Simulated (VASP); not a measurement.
A run of VASP 6.6.1 is set up as follows.

INCAR

```
PREC = Accurate
ENCUT = 500
EDIFF = 1E-6
ISMEAR = 0
SIGMA = 0.01
LREAL = False
LASPH = True
NELM = 120
ALGO = Normal
ISIF = 2
LWAVE = False
LCHARG = False
GGA = CA
NBANDS = 17
GGA_COMPAT = False
```

Contents of KPOINTS:

```
regular mesh
0
Gamma
  4 4 3
```

Contents of POSCAR:

```
PbS
1.0
    4.0896980000      0.0000000000      0.0000000000
   -2.0448490000      3.5417823618      0.0000000000
    0.0000000000      0.0000000000      3.7881670000
Pb S
1 1
Direct
    0.0000000000      0.0000000000      0.0000000000
    0.6666670000      0.3333330000      0.5000000000
```

Potentials or basis: VASP PAW LDA potentials, release 64 (Pb_d, S).

Launch:

```bash
$ cat potpaw_LDA.64/Pb_d/POTCAR potpaw_LDA.64/S/POTCAR > POTCAR
$ mpirun -np 1 vasp_std > vasp.out
```

Estimate the pressure.

-4.8 GPa.

Estimate the band gap on the k mesh.

1.60 eV, indirect (least direct gap 2.28 eV).

Stress tensor (GPa, compression positive):
```
-4.86  0.00  0.00
 0.00 -4.86  0.00
 0.00  0.00 -4.55
```

Caveat: the k points lie up to 0.55 Å⁻¹ apart; spin-orbit coupling is left out, which moves the levels of the heavy elements. A k mesh can miss the band edges.

Time and hardware: the LDA single point behind this (2 atoms in its input) took 9.2 s of wall time on one MPI rank of Intel Xeon Platinum 8375C (Ice Lake). The host was shared with other jobs.
